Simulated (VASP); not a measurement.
# Sb (P6_3/mmc) in VASP: single point with r2SCAN

Aim: the single point of Sb with r2SCAN.

Program: VASP 6.6.1. These are calculated values, not measurements. Logs are shortened: lines on timing, memory, paths and dates and some standing lists are left out, and cuts for length are marked.

## (1) The cell of the first run

Symmetry: P6_3/mmc, No. 194, hexagonal system. The conventional cell has a = 3.636 Å, b = 3.636 Å, c = 5.913 Å, α = 90.00°, β = 90.00°, γ = 120.00°. Sb (site symmetry -6m2) has 12 Sb at 3.63 to 3.64 Å within 4.8 Å.

This isn't the form of Sb at room conditions, which is rhombohedral.

## (2) Single point, r2SCAN

POSCAR reads:

```
Sb
1.0
    1.8178250000      3.1485640000      0.0000000000
   -1.8178250000      3.1485640000      0.0000000000
    0.0000000000      0.0000000000      5.9129410000
Sb
2
Direct
    0.3333300000      0.3333400000      0.2500000000
    0.6666600000      0.6666700000      0.7500000000
```

INCAR.step1 reads:

```
ALGO = Normal
EDIFF = 1E-5
ENCUT = 550
GGA = PE
GGA_COMPAT = F
ISMEAR = 0
LASPH = T
LCHARG = F
LREAL = F
LWAVE = T
NBANDS = 12
NELM = 120
PREC = Accurate
SIGMA = 0.0727
```

INCAR.step2 reads:

```
ALGO = Normal
EDIFF = 1E-6
ENCUT = 550
GGA_COMPAT = F
ISIF = 2
ISMEAR = 0
ISTART = 1
LASPH = T
LCHARG = F
LMIXTAU = T
LREAL = F
LWAVE = F
METAGGA = R2SCAN
NBANDS = 12
NELM = 120
PREC = Accurate
SIGMA = 0.0727
```

KPOINTS reads:

```
k-points
0
Gamma
  11 11 6
```

Potentials or basis: VASP PAW PBE potentials, release 64 (Sb).

Run with:

```console
$ cat potpaw_PBE.64/Sb/POTCAR > POTCAR
$ cp INCAR.step1 INCAR
$ mpirun -np 1 vasp_std > vasp.out
$ cp INCAR.step2 INCAR
$ mpirun -np 1 vasp_std > vasp.out
```

OUTCAR:

```text
EDIFF = 1E-6
   ENCUT = 550
   ISIF = 2
   ISMEAR = 0
   ISTART = 1
   LASPH = T
   LREAL = F
   METAGGA = R2SCAN
   NELM = 120
   PREC = Accurate

 ion  position               nearest neighbor table
   1  0.333  0.333  0.250-   2 3.63   2 3.63   2 3.63   2 3.63   2 3.63   2 3.63
   2  0.667  0.667  0.750-   1 3.63   1 3.63   1 3.63   1 3.63   1 3.63   1 3.63

  LATTYP: Found a hexagonal cell.
 ALAT       =     3.6356489094
 C/A-ratio  =     1.6263784395

  Lattice vectors:

 A1 = (   1.8178250000,  -3.1485640000,   0.0000000000)
 A2 = (   1.8178250000,   3.1485640000,   0.0000000000)
 A3 = (   0.0000000000,   0.0000000000,   5.9129410000)

Analysis of symmetry for initial positions (statically):
=====================================================================
 Subroutine PRICEL returns:
 Original cell was already a primitive cell.

 Routine SETGRP: Setting up the symmetry group for a
 hexagonal supercell.

 Subroutine GETGRP returns: Found  8 space group operations
 (whereof  2 operations were pure point group operations)
 out of a pool of 24 trial point group operations.

The static configuration has the point symmetry C_2 .
 The point group associated with its full space group is D_2h.

Analysis of symmetry for dynamics (positions and initial velocities):
=====================================================================
 Subroutine PRICEL returns:
 Original cell was already a primitive cell.

 Routine SETGRP: Setting up the symmetry group for a
 hexagonal supercell.

 Subroutine GETGRP returns: Found  8 space group operations
 (whereof  2 operations were pure point group operations)
 out of a pool of 24 trial point group operations.

The dynamic configuration has the point symmetry C_2 .
 The point group associated with its full space group is D_2h.

 Subroutine INISYM returns: Found  8 space group operations
 (whereof  2 operations are pure point group operations),
 and found     1 'primitive' translations

----------------------------------------------------------------------------------------

                                     Primitive cell

  volume of cell :      67.6859

  direct lattice vectors                    reciprocal lattice vectors
     1.817825000  3.148564000  0.000000000     0.275053979  0.158802553  0.000000000
    -1.817825000  3.148564000  0.000000000    -0.275053979  0.158802553  0.000000000
     0.000000000  0.000000000  5.912941000     0.000000000  0.000000000  0.169120578

  length of vectors
     3.635648909  3.635648909  5.912941000     0.317605010  0.317605010  0.169120578

  position of ions in fractional coordinates (direct lattice)
     0.333330000  0.333340000  0.250000000
     0.666660000  0.666670000  0.750000000

  ion indices of the primitive-cell ions
   primitive index   ion index
                 1           1
                 2           2

----------------------------------------------------------------------------------------

 KPOINTS: k-points

Automatic generation of k-mesh.
 Grid dimensions read from file:
 generate k-points for:   11   11    6

 Generating k-lattice:

  Cartesian coordinates                     Fractional coordinates (reciprocal lattice)
     0.025004907  0.014436596  0.000000000     0.090909091 -0.000000000  0.000000000
    -0.025004907  0.014436596  0.000000000    -0.000000000  0.090909091  0.000000000
     0.000000000  0.000000000  0.028186763     0.000000000  0.000000000  0.166666667

  Length of vectors
     0.028873183  0.028873183  0.028186763

  Shift w.r.t. Gamma in fractional coordinates (k-lattice)
     0.000000000  0.000000000  0.000000000

 Subroutine IBZKPT returns following result:
 ===========================================

 Found    144 irreducible k-points:

 Following reciprocal coordinates:
            Coordinates               Weight
  0.000000  0.000000  0.000000      1.000000
  0.090909  0.000000  0.000000      4.000000
  0.090909  0.090909  0.000000      2.000000
  0.181818 -0.000000  0.000000      4.000000
  0.181818  0.181818  0.000000      2.000000
  0.272727  0.000000  0.000000      4.000000
[... 16 lines left out ...]
 -0.454545  0.090909  0.000000      4.000000
  0.454545 -0.454545  0.000000      2.000000
 [... further k-points ...]
   k-points           NKPTS =    144   k-points in BZ     NKDIM =    144   number of bands    NBANDS=     12
   number of dos      NEDOS =    301   number of ions     NIONS =      2
   total plane-waves  NPLWV =  37632
   dimension x,y,z NGX =    28 NGY =   28 NGZ =   48
   dimension x,y,z NGXF=    56 NGYF=   56 NGZF=   96
   ions per type =               2
   NGX,Y,Z   is equivalent  to a cutoff of  12.80, 12.80, 13.50 a.u.
   NGXF,Y,Z  is equivalent  to a cutoff of  25.61, 25.61, 26.99 a.u.
 SYSTEM =  unknown system
   PREC   = accura    normal or accurate (medium, high low for compatibility)
   ISTART =      1    job   : 0-new  1-cont  2-samecut
   ICHARG =      0    charge: 1-file 2-atom 10-const
   ISPIN  =      1    spin polarized calculation?
   LNONCOLLINEAR =      F non collinear calculations
   LSORBIT =      F    spin-orbit coupling
   LASPH  =      T    aspherical Exc in radial PAW
   ENCUT  =  550.0 eV  40.42 Ry    6.36 a.u.   6.95  6.95 11.31*2*pi/ulx,y,z
   NELM   =    120;   NELMIN=  2; NELMDL=  0     # of ELM steps
   EDIFF  = 0.1E-05   stopping-criterion for ELM
   LREAL  =      F    real-space projection
   EDIFFG = 0.1E-04   stopping-criterion for IOM
   NSW    =      0    number of steps for IOM
   IBRION =     -1    ionic relax: 0-MD 1-quasi-New 2-CG
   NFREE  =      0    steps in history (QN), initial steepest desc. (CG)
   ISIF   =      2    stress and relaxation
   ISYM   =      2    0-nonsym 1-usesym 2-fastsym
   POTIM  = 0.5000    time-step for ionic-motion
   TEBEG  =    0.0;   TEEND  =   0.0 temperature during run
   PSTRESS=    0.0 pullay stress
   NELECT =      10.0000    total number of electrons
   NUPDOWN=      -1.0000    fix difference up-down
   EMIN   =  10.00;   EMAX   =-10.00  energy-range for DOS
   EFERMI =   0.00;   METHOD = LEGACY
   ISMEAR =     0;   SIGMA  =   0.07  broadening in eV -4-tet -1-fermi 0-gaus
   EFERMI_NEDOS =   21; number of points for ismear=-14 and -15
   IALGO  =     38    algorithm
   IMIX   =      4    mixing-type and parameters
     AMIX     =   0.40;   BMIX     =  1.00
     AMIX_MAG =   1.60;   BMIX_MAG =  1.00
  volume/ion in A,a.u.               =      33.84       228.38
  Fermi-wavevector in a.u.,A,eV,Ry     =   0.865450  1.635464 10.190820  0.749004
  Thomas-Fermi vector in A             =   1.983695
   LORBIT       =      0    0 simple, 1 ext, 2 COOP (PROOUT), +10 PAW based schemes
   METAGGA = R2SCAN    functional components
   LHFCALC =     F    Hartree Fock is set to
   AEXX    =    0.0000 exact exchange contribution
   IVDW    =     0    specifies the selected vdW correction
   LEPSILON=     F    determine dielectric tensor
   LRPA    =     F    only Hartree local field effects (RPA)
 non-spin polarized calculation
 Gauss-broadening in eV      SIGMA  =   0.07
  energy-cutoff  :      550.00
  volume of cell :       67.69
 maximum number of plane-waves:      2000
   NGX = 13   NGY = 13   NGZ = 23

 number of electron      10.0000000 magnetization

 Free energy of the ion-electron system (eV)
  ---------------------------------------------------
  ext. energy  EPLUGINS =         0.00000000
  ---------------------------------------------------
  free energy    TOTEN  =       -50.13396134 eV

  energy without entropy =      -50.13027191  energy(sigma->0) =      -50.13211662

 E-fermi :   5.6913     XC(G=0):  -9.7552

 val. band max:        5.6729361366   @ k =   0.1818  -0.0000   0.1667
 cond. band min:       5.7260577464   @ k =   0.4545   0.0000   0.3333
 fundamental gap:      0.0531216098
 Fermi energy:         5.6913087486

 k-point     1 :       0.0000    0.0000    0.0000
  band No.  band energies     occupation
      1      -6.1750      2.00000
      2      -3.3493      2.00000
      3       1.0142      2.00000
      4       8.4156      0.00000
      5       8.4156      0.00000
      6       9.6933      0.00000
      7       9.6933      0.00000
      8       9.8452      0.00000
      9      12.9920      0.00000
     10      14.8036      0.00000
     11      15.3404      0.00000
     12      15.3404      0.00000

 k-point     2 :       0.0909    0.0000    0.0000
  band No.  band energies     occupation
      1      -6.0543      2.00000
      2      -3.2522      2.00000
      3       1.1421      2.00000
      4       7.3960      0.00000
      5       8.0626      0.00000
      6       9.0350      0.00000
      7       9.6945      0.00000
      8       9.7218      0.00000
      9      13.4789      0.00000
     10      14.3713      0.00000
     11      15.5569      0.00000
     12      15.7915      0.00000

 k-point     3 :       0.0909    0.0909    0.0000
  band No.  band energies     occupation
      1      -6.0543      2.00000
      2      -3.2522      2.00000
      3       1.1421      2.00000
      4       7.3960      0.00000
      5       8.0626      0.00000
      6       9.0350      0.00000
      7       9.6945      0.00000
      8       9.7218      0.00000
      9      13.4789      0.00000
     10      14.3713      0.00000
     11      15.5570      0.00000
     12      15.7915      0.00000

 k-point     4 :       0.1818   -0.0000    0.0000
  band No.  band energies     occupation
      1      -5.6966      2.00000
      2      -2.9775      2.00000
      3       1.5214      2.00000
      4       5.5424      1.99624
      5       7.3879      0.00000
      6       7.5594      0.00000
      7       9.2668      0.00000
      8       9.4761      0.00000
      9      12.5408      0.00000
     10      14.6778      0.00000
     11      15.1147      0.00000
     12      15.8251      0.00000

 k-point     5 :       0.1818    0.1818    0.0000
  band No.  band energies     occupation
      1      -5.6966      2.00000
      2      -2.9775      2.00000
      3       1.5214      2.00000
      4       5.5423      1.99624
      5       7.3879      0.00000
      6       7.5594      0.00000
      7       9.2668      0.00000
      8       9.4761      0.00000
      9      12.5408      0.00000
     10      14.6779      0.00000
     11      15.1147      0.00000
     12      15.8251      0.00000
[... 228 lines left out ...]
      1      -3.9017      2.00000
      2      -2.2358      2.00000
      3       2.1502      2.00000
      4       3.4602      2.00000
      5       3.7430      2.00000
      6       5.5562      1.99141
      7       6.5928      0.00000
      8       7.9300      0.00000
      9      11.6418      0.00000
     10      12.3690      0.00000
     11      14.7463      0.00000
     12      15.4519      0.00000

 k-point    22 :      -0.0909    0.3636    0.0000
  band No.  band energies     occupation
      1      -3.9017      2.00000
      2      -2.2357      2.00000
      3       2.1502      2.00000
      4       3.4601      2.00000
      5       3.7430      2.00000
      6       5.5562      1.99141
      7       6.5928      0.00000
      8       7.9300      0.00000
      9      11.6418      0.00000
     10      12.3689      0.00000
     11      14.7463      0.00000
     12      15.4519      0.00000

 k-point    23 :      -0.4545    0.0909    0.0000
  band No.  band energies     occupation
      1      -3.4060      2.00000
      2      -2.3915      2.00000
      3       1.9564      2.00000
      4       3.1910      2.00000
      5       4.0107      2.00000
      6       5.3626      2.00000
      7       5.9214      0.00001
      8       7.8150      0.00000
      9      11.5034      0.00000
     10      12.2069      0.00000
     11      14.6573      0.00000
     12      15.5338      0.00000

 k-point    24 :       0.4545   -0.4545    0.0000
  band No.  band energies     occupation
      1      -3.4059      2.00000
      2      -2.3915      2.00000
      3       1.9564      2.00000
      4       3.1910      2.00000
      5       4.0107      2.00000
      6       5.3626      2.00000
      7       5.9213      0.00001
      8       7.8150      0.00000
      9      11.5033      0.00000
     10      12.2069      0.00000
     11      14.6573      0.00000
     12      15.5338      0.00000

 [... further k-points ...]

------------------------ aborting loop because EDIFF is reached ----------------------------------------

  FORCE on cell =-STRESS in cart. coord.  units (eV):
  Direction    XX          YY          ZZ          XY          YZ          ZX
  --------------------------------------------------------------------------------------
  -------------------------------------------------------------------------------------
  Total       -3.7422328     -3.7423003     -3.3195578     -0.0000000      0.0000000      0.0000000
  in kB      -88.5815440    -88.5831418    -78.5765002     -0.0000000      0.0000000      0.0000000
  external PRESSURE =     -85.2470620 kB  Pullay stress =       0.0000000 kB

 VOLUME and BASIS-vectors are now :
 -----------------------------------------------------------------------------
  energy-cutoff  :      550.00
  volume of cell :       67.69
      direct lattice vectors                 reciprocal lattice vectors
     1.817825000  3.148564000  0.000000000     0.275053979  0.158802553  0.000000000
    -1.817825000  3.148564000  0.000000000    -0.275053979  0.158802553  0.000000000
     0.000000000  0.000000000  5.912941000     0.000000000  0.000000000  0.169120578

 POSITION                                       TOTAL-FORCE (eV/Angst)
 -----------------------------------------------------------------------------------
     -0.00002      2.09905      1.47824         0.000000      0.000017     -0.000000
     -0.00002      4.19807      4.43471         0.000000     -0.000017      0.000000
 -----------------------------------------------------------------------------------
    total drift:                                0.000000      0.000000     -0.000000

  FREE ENERGIE OF THE ION-ELECTRON SYSTEM (eV)
  ---------------------------------------------------
  free  energy   TOTEN  =       -50.1339613389 eV

  energy  without entropy=      -50.1302719093  energy(sigma->0) =      -50.13211662
```

It took 5 min on 1 thread of Intel Xeon (Emerald Rapids), shared host; peak memory 0.27 GiB.

Results:

```yaml
Free_energy: -50.1340 eV
Pressure: -8.5 GPa
Band_gap_on_the_k_mesh: zero (bands 5 and 6 overlap by 5.52 eV)
```

Caveat: the cell stands under tension; the PAW data sets were made with another functional, which shifts forces and pressure a little; spin-orbit coupling is left out, which moves the levels of the heavy elements.

The gap in the log of VASP goes by the Fermi energy; the results here count the filled bands.